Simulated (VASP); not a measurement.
# BeS (R3m) in VASP: notebook

Runs on BeS. Level: PBEsol. Tasks: single point.

All numbers are computed with VASP 6.6.1; they aren't measurements. Logs are shortened: lines on timing, memory, paths and dates and some standing lists are left out, and cuts for length are marked.

### 1 The cell of the first run

Symmetry: R3m, No. 160, trigonal system. The conventional cell has a = 3.371 Å, b = 3.371 Å, c = 8.429 Å, α = 90.00°, β = 90.00°, γ = 120.00°. Within 2.7 Å of Be (site symmetry 3m) lie 4 S at 2.07 to 2.09 Å. S (site symmetry 3m) has 4 Be at 2.07 to 2.09 Å within 2.7 Å.

### 2 Single point, PBEsol

File INCAR:

```
SYSTEM = BeS
ALGO     = Normal         ! electronic algorithm
EDIFF    = 1E-6           ! SCF threshold, eV
ENCUT    = 600            ! plane-wave cutoff, eV
GGA      = PS             ! functional
GGA_COMPAT= .False.      
ISIF     = 2              ! what is computed and relaxed
ISMEAR   = 0              ! smearing method
LASPH    = .True.         ! aspherical terms in the spheres
LCHARG   = .False.        ! write CHGCAR
LREAL    = .False.        ! projectors in reciprocal space
LWAVE    = .False.        ! write WAVECAR
NBANDS   = 11             ! bands
NELM     = 120            ! most SCF steps
PREC     = Accurate       ! precision mode
SIGMA    = 0.02           ! smearing width, eV
```

File KPOINTS:

```
k-points
0
Gamma
  9 9 9
  0 0 0
```

File POSCAR:

```
BeS
1.0
    3.3713973126      0.0000000000      0.0000000000
   -1.6856986563      2.9197157189      0.0000000000
    1.6856986563     -0.9732385730      2.8096136442
Be S
1 1
Direct
   -0.0008185596      0.0008185596      0.0024556787
    0.7508185596      0.2491814404      0.7475443213
```

Potentials or basis: VASP PAW PBE potentials, release 64 (Be, S).

Launch:

```sh
cat potpaw_PBE.64/Be/POTCAR potpaw_PBE.64/S/POTCAR > POTCAR
mpirun -np 1 vasp_std > vasp.out
```

OUTCAR:

```text
SYSTEM = BeS
   EDIFF = 1E-6
   ENCUT = 600
   GGA = PS
   ISIF = 2
   ISMEAR = 0
   LASPH = .True.
   LREAL = .False.
   NELM = 120
   PREC = Accurate

 ion  position               nearest neighbor table
   1  0.999  0.001  0.002-   2 2.07   2 2.07   2 2.07   2 2.09
   2  0.751  0.249  0.748-   1 2.07   1 2.07   1 2.07   1 2.09

  LATTYP: Found a trigonal (rhomboedric) cell.
 ALAT       =     3.4179967978
 COS(alpha) =     0.5135406290

  Lattice vectors:

 A1 = (  -1.6856986563,  -0.9732385730,   2.8096136442)
 A2 = (   1.6856986563,  -0.9732385730,   2.8096136442)
 A3 = (   0.0000000000,   1.9464771459,   2.8096136442)

Analysis of symmetry for initial positions (statically):
=====================================================================
 Subroutine PRICEL returns:
 Original cell was already a primitive cell.

 Routine SETGRP: Setting up the symmetry group for a
 trigonal (rhombohedral) supercell.

 Subroutine GETGRP returns: Found  6 space group operations
 (whereof  6 operations were pure point group operations)
 out of a pool of 12 trial point group operations.

The static configuration has the point symmetry C_3v.

Analysis of symmetry for dynamics (positions and initial velocities):
=====================================================================
 Subroutine PRICEL returns:
 Original cell was already a primitive cell.

 Routine SETGRP: Setting up the symmetry group for a
 trigonal (rhombohedral) supercell.

 Subroutine GETGRP returns: Found  6 space group operations
 (whereof  6 operations were pure point group operations)
 out of a pool of 12 trial point group operations.

The dynamic configuration has the point symmetry C_3v.

 Subroutine INISYM returns: Found  6 space group operations
 (whereof  6 operations are pure point group operations),
 and found     1 'primitive' translations

----------------------------------------------------------------------------------------

                                     Primitive cell

  volume of cell :      27.6565

  direct lattice vectors                    reciprocal lattice vectors
     3.371397313  0.000000000  0.000000000     0.296612920  0.171249549 -0.118640274
    -1.685698656  2.919715719  0.000000000     0.000000000  0.342499098  0.118640274
     1.685698656 -0.973238573  2.809613644     0.000000000  0.000000000  0.355920823

  length of vectors
     3.371397313  3.371397313  3.417996798     0.362465373  0.362465373  0.355920823

  position of ions in fractional coordinates (direct lattice)
     0.999181440  0.000818560  0.002455679
     0.750818560  0.249181440  0.747544321

  ion indices of the primitive-cell ions
   primitive index   ion index
                 1           1
                 2           2

----------------------------------------------------------------------------------------

 KPOINTS: k-points

Automatic generation of k-mesh.
 Grid dimensions read from file:
 generate k-points for:    9    9    9

 Generating k-lattice:

  Cartesian coordinates                     Fractional coordinates (reciprocal lattice)
     0.032956991  0.019027728 -0.013182253     0.111111111 -0.000000000  0.000000000
     0.000000000  0.038055455  0.013182253     0.000000000  0.111111111  0.000000000
     0.000000000  0.000000000  0.039546758     0.000000000  0.000000000  0.111111111

  Length of vectors
     0.040273930  0.040273930  0.039546758

  Shift w.r.t. Gamma in fractional coordinates (k-lattice)
     0.000000000  0.000000000  0.000000000

 Subroutine IBZKPT returns following result:
 ===========================================

 Found     85 irreducible k-points:

 Following reciprocal coordinates:
            Coordinates               Weight
  0.000000  0.000000  0.000000      1.000000
  0.111111 -0.000000  0.000000      6.000000
  0.222222 -0.000000  0.000000      6.000000
  0.333333 -0.000000  0.000000      6.000000
  0.444444 -0.000000  0.000000      6.000000
  0.111111  0.111111  0.000000      6.000000
[... 16 lines left out ...]
 -0.333333  0.333333 -0.000000      6.000000
  0.444444  0.444444 -0.000000      6.000000
 [... further k-points ...]
   k-points           NKPTS =     85   k-points in BZ     NKDIM =     85   number of bands    NBANDS=     11
   number of dos      NEDOS =    301   number of ions     NIONS =      2
   total plane-waves  NPLWV =  21952
   dimension x,y,z NGX =    28 NGY =   28 NGZ =   28
   dimension x,y,z NGXF=    56 NGYF=   56 NGZF=   56
   ions per type =               1   1
   NGX,Y,Z   is equivalent  to a cutoff of  13.81, 13.81, 13.62 a.u.
   NGXF,Y,Z  is equivalent  to a cutoff of  27.61, 27.61, 27.24 a.u.
 SYSTEM =  BeS
   PREC   = accura    normal or accurate (medium, high low for compatibility)
   ISTART =      0    job   : 0-new  1-cont  2-samecut
   ICHARG =      2    charge: 1-file 2-atom 10-const
   ISPIN  =      1    spin polarized calculation?
   LNONCOLLINEAR =      F non collinear calculations
   LSORBIT =      F    spin-orbit coupling
   LASPH  =      T    aspherical Exc in radial PAW
   ENCUT  =  600.0 eV  44.10 Ry    6.64 a.u.   6.73  6.73  6.83*2*pi/ulx,y,z
   NELM   =    120;   NELMIN=  2; NELMDL= -5     # of ELM steps
   EDIFF  = 0.1E-05   stopping-criterion for ELM
   LREAL  =      F    real-space projection
   EDIFFG = 0.1E-04   stopping-criterion for IOM
   NSW    =      0    number of steps for IOM
   IBRION =     -1    ionic relax: 0-MD 1-quasi-New 2-CG
   NFREE  =      0    steps in history (QN), initial steepest desc. (CG)
   ISIF   =      2    stress and relaxation
   ISYM   =      2    0-nonsym 1-usesym 2-fastsym
   POTIM  = 0.5000    time-step for ionic-motion
   TEBEG  =    0.0;   TEEND  =   0.0 temperature during run
   PSTRESS=    0.0 pullay stress
   NELECT =       8.0000    total number of electrons
   NUPDOWN=      -1.0000    fix difference up-down
   EMIN   =  10.00;   EMAX   =-10.00  energy-range for DOS
   EFERMI =   0.00;   METHOD = LEGACY
   ISMEAR =     0;   SIGMA  =   0.02  broadening in eV -4-tet -1-fermi 0-gaus
   EFERMI_NEDOS =   21; number of points for ismear=-14 and -15
   IALGO  =     38    algorithm
   IMIX   =      4    mixing-type and parameters
     AMIX     =   0.40;   BMIX     =  1.00
     AMIX_MAG =   1.60;   BMIX_MAG =  1.00
  volume/ion in A,a.u.               =      13.83        93.32
  Fermi-wavevector in a.u.,A,eV,Ry     =   1.082694  2.045995 15.949111  1.172227
  Thomas-Fermi vector in A             =   2.218742
   LORBIT       =      0    0 simple, 1 ext, 2 COOP (PROOUT), +10 PAW based schemes
   GGA     = PS    functional components
   LHFCALC =     F    Hartree Fock is set to
   AEXX    =    0.0000 exact exchange contribution
   IVDW    =     0    specifies the selected vdW correction
   LEPSILON=     F    determine dielectric tensor
   LRPA    =     F    only Hartree local field effects (RPA)
 non-spin polarized calculation
 Gauss-broadening in eV      SIGMA  =   0.02
  energy-cutoff  :      600.00
  volume of cell :       27.66
 maximum number of plane-waves:       944
   NGX = 13   NGY = 13   NGZ = 13

 number of electron       8.0000001 magnetization

 Free energy of the ion-electron system (eV)
  ---------------------------------------------------
  ext. energy  EPLUGINS =         0.00000000
  ---------------------------------------------------
  free energy    TOTEN  =       -10.55481043 eV

  energy without entropy =      -10.55481043  energy(sigma->0) =      -10.55481043

 E-fermi :   4.7162     XC(G=0): -10.0274

 val. band max:        4.5288690190   @ k =   0.0000   0.0000   0.0000
 cond. band min:       7.4206161328   @ k =  -0.4444   0.4444   0.0000
 fundamental gap:      2.8917471138
 Fermi energy:         4.7162409802

 k-point     1 :       0.0000    0.0000    0.0000
  band No.  band energies     occupation
      1      -9.4615      2.00000
      2       4.3512      2.00000
      3       4.5289      2.00000
      4       4.5289      2.00000
      5       9.8057      0.00000
      6      10.1565      0.00000
      7      10.1565      0.00000
      8      10.5131      0.00000
      9      17.3282      0.00000
     10      17.3282      0.00000
     11      19.3878      0.00000

 k-point     2 :       0.1111   -0.0000    0.0000
  band No.  band energies     occupation
      1      -9.3114      2.00000
      2       3.4736      2.00000
      3       4.2025      2.00000
      4       4.3475      2.00000
      5       9.9267      0.00000
      6      10.3007      0.00000
      7      10.4630      0.00000
      8      11.5903      0.00000
      9      16.6302      0.00000
     10      16.7094      0.00000
     11      19.1731      0.00000

 k-point     3 :       0.2222   -0.0000    0.0000
  band No.  band energies     occupation
      1      -8.8871      2.00000
      2       1.5334      2.00000
      3       3.8405      2.00000
      4       3.9623      2.00000
      5       9.9582      0.00000
      6      10.7987      0.00000
      7      10.9871      0.00000
      8      13.4602      0.00000
      9      16.1199      0.00000
     10      16.3310      0.00000
     11      18.7093      0.00000

 k-point     4 :       0.3333   -0.0000    0.0000
  band No.  band energies     occupation
      1      -8.2910      2.00000
      2      -0.2791      2.00000
      3       3.5119      2.00000
      4       3.6089      2.00000
      5       9.9300      0.00000
      6      10.9665      0.00000
      7      11.1139      0.00000
      8      14.9015      0.00000
      9      16.9468      0.00000
     10      17.2855      0.00000
     11      18.7362      0.00000
[... 239 lines left out ...]
 k-point    22 :      -0.4444    0.3333   -0.0000
  band No.  band energies     occupation
      1      -7.5070      2.00000
      2      -0.1987      2.00000
      3       1.6257      2.00000
      4       1.9130      2.00000
      5       8.1122      0.00000
      6      10.1006      0.00000
      7      15.3228      0.00000
      8      15.5452      0.00000
      9      19.1748      0.00000
     10      20.2754      0.00000
     11      21.1728      0.00000

 k-point    23 :      -0.3333    0.3333   -0.0000
  band No.  band energies     occupation
      1      -7.9254      2.00000
      2       0.4760      2.00000
      3       2.0928      2.00000
      4       2.2712      2.00000
      5       8.1136      0.00000
      6       9.9612      0.00000
      7      14.8943      0.00000
      8      14.9211      0.00000
      9      17.6907      0.00000
     10      19.6085      0.00000
     11      22.2853      0.00000

 k-point    24 :       0.4444    0.4444   -0.0000
  band No.  band energies     occupation
      1      -7.1431      2.00000
      2      -0.6606      2.00000
      3       1.2736      2.00000
      4       1.6954      2.00000
      5       7.7489      0.00000
      6       9.8213      0.00000
      7      16.7459      0.00000
      8      17.1156      0.00000
      9      18.9425      0.00000
     10      19.8131      0.00000
     11      21.4265      0.00000

 [... further k-points ...]
[... 5 lines left out ...]
  --------------------------------------------------------------------------------------
  -------------------------------------------------------------------------------------
  Total        0.6506557      0.6506557      0.0338714      0.0000000     -0.0000000      0.0000000
  in kB       37.6933481     37.6933481      1.9622173      0.0000000     -0.0000000      0.0000000
  external PRESSURE =      25.7829712 kB  Pullay stress =       0.0000000 kB

 VOLUME and BASIS-vectors are now :
 -----------------------------------------------------------------------------
  energy-cutoff  :      600.00
  volume of cell :       27.66
      direct lattice vectors                 reciprocal lattice vectors
     3.371397313  0.000000000  0.000000000     0.296612920  0.171249549 -0.118640274
    -1.685698656  2.919715719  0.000000000     0.000000000  0.342499098  0.118640274
     1.685698656 -0.973238573  2.809613644     0.000000000  0.000000000  0.355920823

 POSITION                                       TOTAL-FORCE (eV/Angst)
 -----------------------------------------------------------------------------------
      3.37140      0.00000      0.00690        -0.000000     -0.000000      0.003338
      3.37140     -0.00000      2.10031         0.000000      0.000000     -0.003338
 -----------------------------------------------------------------------------------
    total drift:                               -0.000000      0.000000     -0.000032

  FREE ENERGIE OF THE ION-ELECTRON SYSTEM (eV)
  ---------------------------------------------------
  free  energy   TOTEN  =       -10.5548104331 eV

  energy  without entropy=      -10.5548104331  energy(sigma->0) =      -10.55481043
```

It took 25 s on 1 thread of Intel Xeon Platinum 8375C at 2.90GHz (Ice Lake), shared host; peak memory 0.17 GiB.

What came out:

```yaml
Free_energy: -10.5548 eV
Pressure: 2.6 GPa
Largest_force: 0.003 eV/Å
Band_gap_on_the_k_mesh: 2.89 eV, indirect (least direct gap 5.28 eV)
```

Forces in eV/Å, atoms in the order of the input:
```
Be   0.000  0.000  0.003
S    0.000  0.000 -0.003
```

Levels at points of the mesh, in eV from the valence-band top:
```tsv
k point	band 2	band 3	band 4	band 5	band 6	band 7
(0.00, 0.00, 0.00)	-0.18	0.00	0.00	5.28	5.63	5.63
```

Caveat: the PAW data sets were made with another functional, which shifts forces and pressure a little.

### 3 Single point, PBEsol

This run uses another cell than the first one, of 13.99 Å³/atom, 1.012 times its volume.

INCAR is that of step 2.

KPOINTS is that of step 2.

File POSCAR:

```
BeS
1.0
    3.3713973126      0.0000000000      0.0000000000
   -1.6856986563      2.9197157189      0.0000000000
    1.6856986563     -0.9732385730      2.8425797931
Be S
1 1
Direct
    0.0000000000      0.0000000000      0.0000000000
    0.7500000000      0.2500000000      0.7500000000
```

Potentials or basis: VASP PAW PBE potentials, release 64 (Be, S).

Launch:

```sh
cat potpaw_PBE.64/Be/POTCAR potpaw_PBE.64/S/POTCAR > POTCAR
mpirun -np 1 vasp_std > vasp.out
```

It took 26 s on 1 thread of Intel Xeon Platinum 8375C at 2.90GHz (Ice Lake), shared host; peak memory 0.17 GiB.

Results (log left out):

```
Free energy            : -10.5509 eV
Pressure               : 1.5 GPa
Largest force          : 0.170 eV/Å
Band gap on the k mesh : 2.92 eV, indirect (least direct gap 5.06 eV)
```

Forces on the atoms (eV/Å):
```
Be   0.000  0.000  0.170
S    0.000  0.000 -0.170
```

Stress tensor (GPa, compression positive):
```
 3.62  0.00  0.00
 0.00  3.62  0.00
 0.00  0.00 -2.75
```

Levels at points of the mesh, in eV from the valence-band top:
```
           k point  band 2  band 3  band 4  band 5  band 6  band 7
(0.00, 0.00, 0.00)   -0.15    0.00    0.00    5.06    5.71    5.71
```

Caveat: the PAW data sets were made with another functional, which shifts forces and pressure a little. A k mesh can miss the band edges.

### 4 Single point, PBEsol

File INCAR:

```
PREC = Accurate ; ENCUT = 600
EDIFF = 1E-6 ; ISMEAR = 0
SIGMA = 0.02 ; LREAL = False
LASPH = True ; NELM = 120
ALGO = Normal ; ISIF = 2
LWAVE = False ; LCHARG = True
GGA = PS ; LELF = True
LVHAR = True ; NBANDS = 11
GGA_COMPAT = False
```

File KPOINTS:

```
Automatic mesh
0
Gamma
  9 9 9
```

File POSCAR:

```
BeS
1.0
    3.3713973126      0.0000000000      0.0000000000
   -1.6856986563      2.9197157189      0.0000000000
    1.6856986563     -0.9732385730      2.8095764159
Be S
1 1
Direct
   -0.0008180423      0.0008180423      0.0024541268
    0.7508180423      0.2491819577      0.7475458732
```

Launch:

```sh
cat potpaw_PBE.64/Be/POTCAR potpaw_PBE.64/S/POTCAR > POTCAR
mpirun -np 1 vasp_std > vasp.out
```

Wall time 27 s (1 thread of Intel Xeon Platinum 8375C at 2.90GHz (Ice Lake), shared host); peak memory 0.17 GiB.

It converged, with:

* Free energy: -10.5548 eV
* Pressure: 2.6 GPa
* Largest force: 0.003 eV/Å
* Band gap on the k mesh: 2.89 eV, indirect (least direct gap 5.28 eV)

Forces on the atoms (eV/Å):
```
Be   0.000  0.000  0.003
S    0.000  0.000 -0.003
```

Stress tensor (GPa, compression positive):
```
3.77 0.00 0.00
0.00 3.77 0.00
0.00 0.00 0.20
```

Levels at points of the mesh, in eV from the valence-band top:
```tsv
k point	band 1	band 2	band 3	band 4	band 5	band 6	band 7	band 8
(0.00, 0.00, 0.00)	-13.99	-0.18	0.00	0.00	5.28	5.63	5.63	5.98
```

Caveat: the PAW data sets were made with another functional, which shifts forces and pressure a little. A k mesh can miss the band edges.
